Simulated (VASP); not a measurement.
Input of a VASP 6.6.1 run:

File INCAR:

```
SYSTEM = GaN
PREC     = Accurate       ! precision mode
ENCUT    = 520            ! plane-wave cutoff, eV
EDIFF    = 1E-6           ! SCF threshold, eV
ISMEAR   = 0              ! smearing method
SIGMA    = 0.1            ! smearing width, eV
LREAL    = .False.        ! projectors in reciprocal space
LASPH    = .True.         ! aspherical terms in the spheres
NELM     = 100            ! most SCF steps
ALGO     = Normal         ! electronic algorithm
ISIF     = 2              ! what is computed and relaxed
LWAVE    = .False.        ! write WAVECAR
LCHARG   = .False.        ! write CHGCAR
GGA      = PE             ! functional
NBANDS   = 16             ! bands
```

Contents of KPOINTS:

```
Automatic mesh
0
Gamma
  6 6 6
  0 0 0
```

File POSCAR:

```
GaN
1.0
    0.0000000000      2.2535006075      2.2535006075
    2.2535006075      0.0000000000      2.2535006075
    2.2535006075      2.2535006075      0.0000000000
Ga N
1 1
Direct
    0.0443754041     -0.0443754041      0.0443754041
    0.7500000000      0.7500000000      0.7500000000
```

Potentials or basis: VASP PAW PBE potentials, release 64 (Ga_d, N).

The run is started by

```bash
$ cat potpaw_PBE.64/Ga_d/POTCAR potpaw_PBE.64/N/POTCAR > POTCAR
$ mpirun -np 1 vasp_std > vasp.out
```

Predict the largest force.

2.325 eV/Å.

Predict the band gap on the k mesh.

1.47 eV, direct.

Forces in eV/Å, atoms in the order of the input:
```
Ga   0.000 -2.325  0.000
N    0.000  2.325  0.000
```

Caveat: forces of over 1 eV/Å act on the atoms, so gaps and moduli don't describe the material at rest. Expect the measured gap to be larger: semilocal functionals such as PBE lack the derivative discontinuity.

Cost: the PBE single point behind this (2 atoms in its input) took 19 s on one MPI rank of AMD EPYC 7R43 (Zen 3). The host was shared, so the time is rough.
